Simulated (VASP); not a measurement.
Here is a VASP 6.6.1 calculation.

The input INCAR:

```
SYSTEM = Cu2O
ALGO = Normal ; EDIFF = 1E-6
ENCUT = 600 ; GGA = PS
GGA_COMPAT = .False. ; ISIF = 2
ISMEAR = 0 ; LASPH = .True.
LCHARG = .False. ; LREAL = .False.
LWAVE = .False. ; NBANDS = 37
NELM = 120 ; PREC = Accurate
SIGMA = 0.05
```

File KPOINTS:

```
k-points
0
Gamma
  8 8 8
  0 0 0
```

The input POSCAR:

```
Cu2O
1.0
    4.0534586891      0.0000000000      0.0000000000
    0.0000000000      4.0534586891      0.0000000000
    0.0000000000      0.0000000000      4.5601410252
Cu O
4 2
Direct
    0.2500000000      0.2500000000      0.2500000000
    0.2500000000      0.7500000000      0.7500000000
    0.7500000000      0.7500000000      0.2500000000
    0.7500000000      0.2500000000      0.7500000000
    0.0000000000      0.0000000000      0.0000000000
    0.5000000000      0.5000000000      0.5000000000
```

Potentials or basis: VASP PAW PBE potentials, release 64 (Cu, O).

Command:

```console
$ cat potpaw_PBE.64/Cu/POTCAR potpaw_PBE.64/O/POTCAR > POTCAR
$ mpirun -np 1 vasp_std > vasp.out
```

(1) Predict the band gap on the k mesh.

(2) Predict the pressure.

Answers

(1) 0.44 eV, direct.

(2) 0.8 GPa.

Caveat: the cell differs from its parent crystal (strain -0.040 along x and y, +0.080 along z); the PAW data sets were made with another functional, which shifts forces and pressure a little.

Timing: the PBEsol single point behind this (6 atoms in its input) needed 5.3 min of wall time on one MPI rank of Intel Xeon 8259CL. The host was shared with other jobs, which can slow a run.
